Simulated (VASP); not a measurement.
# EuO (Fm-3m) in VASP: single point with PBE+U

Aim: the single point of EuO with PBE+U.

Everything below comes from runs of VASP 6.6.1. Logs are shortened: lines on timing, memory, paths and dates and some standing lists are left out, and cuts for length are marked.

## (1) The cell of the first run

The structure is cubic, space group Fm-3m (No. 225). The conventional cell has a = 5.127 Å, b = 5.127 Å, c = 5.127 Å, α = 90.00°, β = 90.00°, γ = 90.00°. Eu (site symmetry m-3m) has 6 O at 2.56 Å within 3.4 Å. Within 3.4 Å of O (site symmetry m-3m) lie 6 Eu at 2.56 Å.

## (2) Single point, PBE+U, collinear spin, ferromagnetic start

INCAR reads:

```
SYSTEM = EuO
PREC = Accurate
ENCUT = 600
EDIFF = 1E-6
ISMEAR = 0
SIGMA = 0.05
LREAL = .False.
LASPH = .True.
NELM = 200
ALGO = Normal
ISIF = 2
LWAVE = .False.
LCHARG = .True.
ISPIN = 2
MAGMOM = 7.38 0
LORBIT = 11
LMAXMIX = 6
LDAU = .True.
LDAUTYPE = 2
LDAUL = 3 -1
LDAUU = 3 0
LDAUJ = 0 0
LDAUPRINT = 1
GGA = PE
LELF = .True.
LVHAR = .True.
NBANDS = 22
GGA_COMPAT = .False.
```

KPOINTS reads:

```
regular mesh
0
Gamma
  10 10 10
  0 0 0
```

POSCAR reads:

```
EuO
1.0
    0.0000000000      2.5635895367      2.5635895367
    2.5635895367      0.0000000000      2.5635895367
    2.5635895367      2.5635895367      0.0000000000
Eu O
1 1
Direct
    0.5000000000      0.5000000000      0.5000000000
    0.0000000000      0.0000000000      0.0000000000
```

Potentials or basis: VASP PAW PBE potentials, release 64 (Eu, O).

The run is started by

```console
> cat potpaw_PBE.64/Eu/POTCAR potpaw_PBE.64/O/POTCAR > POTCAR
> mpirun -np 1 vasp_std > vasp.out
```

OUTCAR:

```text
SYSTEM = EuO
   PREC = Accurate
   ENCUT = 600
   EDIFF = 1E-6
   ISMEAR = 0
   LREAL = .False.
   LASPH = .True.
   NELM = 200
   ISIF = 2
   ISPIN = 2
   LORBIT = 11
   GGA = PE

 ion  position               nearest neighbor table
   1  0.500  0.500  0.500-   2 2.56   2 2.56   2 2.56   2 2.56   2 2.56   2 2.56
   2  0.000  0.000  0.000-   1 2.56   1 2.56   1 2.56   1 2.56   1 2.56   1 2.56

  LATTYP: Found a face centered cubic cell.
 ALAT       =     5.1271790734

  Lattice vectors:

 A1 = (   0.0000000000,   2.5635895367,   2.5635895367)
 A2 = (   2.5635895367,   0.0000000000,   2.5635895367)
 A3 = (   2.5635895367,   2.5635895367,   0.0000000000)

Analysis of symmetry for initial positions (statically):
=====================================================================
 Subroutine PRICEL returns:
 Original cell was already a primitive cell.

 Routine SETGRP: Setting up the symmetry group for a
 face centered cubic supercell.

 Subroutine GETGRP returns: Found 48 space group operations
 (whereof 48 operations were pure point group operations)
 out of a pool of 48 trial point group operations.

The static configuration has the point symmetry O_h .

Analysis of symmetry for dynamics (positions and initial velocities):
=====================================================================
 Subroutine PRICEL returns:
 Original cell was already a primitive cell.

 Routine SETGRP: Setting up the symmetry group for a
 face centered cubic supercell.

 Subroutine GETGRP returns: Found 48 space group operations
 (whereof 48 operations were pure point group operations)
 out of a pool of 48 trial point group operations.

The dynamic configuration has the point symmetry O_h .

[... 187 lines left out ...]
  o =  0.0055  v =  0.0000  0.0000  0.0000  0.0000  0.0000  0.0000  0.0000 -0.0002  0.0000 -0.0001  1.0000 -0.0004  0.0000  0.0005      0.0000  0.0000  0.0000  0.0000  0.0000  0.0000  0.0000  0.0000  0.0000  0.0000  0.0000  0.0000  0.0000  0.0000
  o =  0.9473  v =  0.0000 -1.0000 -0.0000 -0.0000 -0.0000  0.0000  0.0000  0.0000  0.0000  0.0000  0.0000  0.0000  0.0000  0.0000      0.0000  0.0000  0.0000  0.0000  0.0000  0.0000  0.0000  0.0000  0.0000  0.0000  0.0000  0.0000  0.0000  0.0000
  o =  0.9543  v =  0.0000  0.0000  0.0000 -0.9995  0.0189  0.0000 -0.0244  0.0000  0.0000  0.0000  0.0000  0.0000  0.0000  0.0000      0.0000  0.0000  0.0000  0.0000  0.0000  0.0000  0.0000  0.0000  0.0000  0.0000  0.0000  0.0000  0.0000  0.0000
  o =  0.9543  v =  0.0000  0.0000 -0.0000 -0.0309 -0.6121  0.0000  0.7902  0.0000  0.0000  0.0000  0.0000  0.0000  0.0000  0.0000      0.0000  0.0000  0.0000  0.0000  0.0000  0.0000  0.0000  0.0000  0.0000  0.0000  0.0000  0.0000  0.0000  0.0000
  o =  0.9543  v = -0.7906  0.0000 -0.6124 -0.0000 -0.0000  0.0000 -0.0000  0.0000  0.0000  0.0000  0.0000  0.0000  0.0000  0.0000      0.0000  0.0000  0.0000  0.0000  0.0000  0.0000  0.0000  0.0000  0.0000  0.0000  0.0000  0.0000  0.0000  0.0000
  o =  0.9677  v =  0.0000  0.0000  0.0000  0.0000  0.0465  0.9983  0.0360  0.0000  0.0000  0.0000  0.0000  0.0000  0.0000  0.0000      0.0000  0.0000  0.0000  0.0000  0.0000  0.0000  0.0000  0.0000  0.0000  0.0000  0.0000  0.0000  0.0000  0.0000
  o =  0.9677  v =  0.0000  0.0000  0.0000 -0.0000 -0.7892  0.0588 -0.6113  0.0000  0.0000  0.0000  0.0000  0.0000  0.0000  0.0000      0.0000  0.0000  0.0000  0.0000  0.0000  0.0000  0.0000  0.0000  0.0000  0.0000  0.0000  0.0000  0.0000  0.0000
  o =  0.9677  v =  0.6124  0.0000 -0.7906 -0.0000 -0.0000  0.0000 -0.0000  0.0000  0.0000  0.0000  0.0000  0.0000  0.0000  0.0000      0.0000  0.0000  0.0000  0.0000  0.0000  0.0000  0.0000  0.0000  0.0000  0.0000  0.0000  0.0000  0.0000  0.0000

 number of electron      23.0000000 magnetization       6.9999910

 Free energy of the ion-electron system (eV)
  ---------------------------------------------------
  ext. energy  EPLUGINS =         0.00000000
  ---------------------------------------------------
  free energy    TOTEN  =       -21.50410993 eV

  energy without entropy =      -21.50374486  energy(sigma->0) =      -21.50392740

 E-fermi :   4.3446     XC(G=0): -10.8601

 val. band max:        4.3275518608   @ k =   0.1000   0.1000   0.0000
 cond. band min:       4.3817691046   @ k =   0.0000   0.0000   0.0000
 fundamental gap:      0.0542172438
 Fermi energy:         4.3446005788

 spin component 1

 k-point     1 :       0.0000    0.0000    0.0000
  band No.  band energies     occupation
      1     -36.3151      1.00000
      2     -14.7985      1.00000
      3     -14.7985      1.00000
      4     -14.7985      1.00000
      5     -13.9761      1.00000
      6       0.8071      1.00000
[... 1193 lines left out ...]
     21      13.3458      0.00000
     22      17.8556      0.00000

 [... further k-points ...]
[... 5 lines left out ...]
  --------------------------------------------------------------------------------------
  -------------------------------------------------------------------------------------
  Total       -0.1328500     -0.1328500     -0.1328500     -0.0000000      0.0000000     -0.0000000
  in kB       -6.3167914     -6.3167914     -6.3167914     -0.0000000      0.0000000     -0.0000000
  external PRESSURE =      -6.3167914 kB  Pullay stress =       0.0000000 kB

 VOLUME and BASIS-vectors are now :
 -----------------------------------------------------------------------------
  energy-cutoff  :      600.00
  volume of cell :       33.70
      direct lattice vectors                 reciprocal lattice vectors
     0.000000000  2.563589537  2.563589537    -0.195039024  0.195039024  0.195039024
     2.563589537  0.000000000  2.563589537     0.195039024 -0.195039024  0.195039024
     2.563589537  2.563589537  0.000000000     0.195039024  0.195039024 -0.195039024

 POSITION                                       TOTAL-FORCE (eV/Angst)
 -----------------------------------------------------------------------------------
      2.56359      2.56359      2.56359         0.000000      0.000000     -0.000000
      0.00000      0.00000      0.00000         0.000000      0.000000      0.000000
 -----------------------------------------------------------------------------------
    total drift:                                0.000000     -0.000000      0.000000

  FREE ENERGIE OF THE ION-ELECTRON SYSTEM (eV)
  ---------------------------------------------------
  free  energy   TOTEN  =       -21.5041099314 eV

  energy  without entropy=      -21.5037448621  energy(sigma->0) =      -21.50392740

 total charge

# of ion       s       p       d       f       tot
--------------------------------------------------
    1        2.032   5.785   0.347   6.726  14.890
    2        1.551   3.404   0.000   0.000   4.956
--------------------------------------------------
tot          3.583   9.190   0.347   6.726  19.846

 magnetization (x)

# of ion       s       p       d       f       tot
--------------------------------------------------
    1       -0.013  -0.110   0.109   6.685   6.671
    2       -0.005  -0.096   0.000   0.000  -0.101
--------------------------------------------------
tot         -0.018  -0.205   0.109   6.685   6.570
```

stdout:

```text
POSCAR found type information on POSCAR EuO
 POSCAR found :  2 types and       2 ions
 scaLAPACK will be used
 LDA part: xc-table for (Slater+PW92), standard interpolation
 POSCAR, INCAR and KPOINTS ok, starting setup
 FFT: planning ... GRIDC
 FFT: planning ... GRID_SOFT
 FFT: planning ... GRID
 WAVECAR not read
 entering main loop
```

Wall time 2.1 min (1 thread of AMD EPYC 7R43 (Zen 3), shared host); peak memory 0.21 GiB.

Results:

```yaml
Free_energy: -21.5041 eV
Pressure: -0.6 GPa
Band_gap_on_the_k_mesh: zero (filled and empty bands overlap)
Net_moment: 7.00 μB per cell
Site_moments: Eu +6.67; O -0.10 μB
Valence_electrons_inside_the_program's_atomic_spheres: Eu 14.89; O 4.96
```

Levels at points of the mesh, in eV from the Fermi level:
Spin up:
| k point | band 11 | band 12 | band 13 | band 14 | band 15 | band 16 | band 17 | band 18 | band 19 | band 20 |
| --- | --- | --- | --- | --- | --- | --- | --- | --- | --- | --- |
| (0.00, 0.00, 0.00) | -0.37 | -0.37 | 0.04 | 0.04 | 0.04 | 0.17 | 2.17 | 2.17 | 2.17 | 4.44 |
| (0.50, 0.00, 0.00) | -0.62 | -0.38 | -0.38 | -0.36 | -0.36 | 2.78 | 4.94 | 4.94 | 5.30 | 8.28 |
| (0.50, 0.50, 0.00) | -0.49 | -0.49 | -0.48 | -0.37 | -0.10 | -0.10 | 3.99 | 6.34 | 7.15 | 7.24 |
Spin down:
```tsv
k point	band 4	band 5	band 6	band 7	band 8	band 9	band 10	band 11	band 12	band 13
(0.00, 0.00, 0.00)	-16.83	-16.83	-3.33	-3.33	-3.33	1.14	3.23	3.23	3.23	5.56
(0.50, 0.00, 0.00)	-16.92	-15.75	-5.39	-4.46	-4.46	3.53	5.35	6.05	6.05	6.67
(0.50, 0.50, 0.00)	-17.28	-17.28	-3.37	-3.28	-3.28	0.19	4.92	6.36	6.89	7.02
```

Eigenvalues of the final occupation matrices:
```csv
site,spin,trace,eigenvalues
site 1 f,1,6.71,0.95 0.95 0.95 0.95 0.97 0.97 0.97
site 1 f,2,0.02,0.00 0.00 0.00 0.00 0.01 0.01 0.01
```

Caveat: spin-orbit coupling is left out, which moves the levels of the heavy elements; a cell with one magnetic atom can't hold antiferromagnetic order, which such compounds often take.

The gap in the log of VASP goes by the Fermi energy; the results here count the filled bands.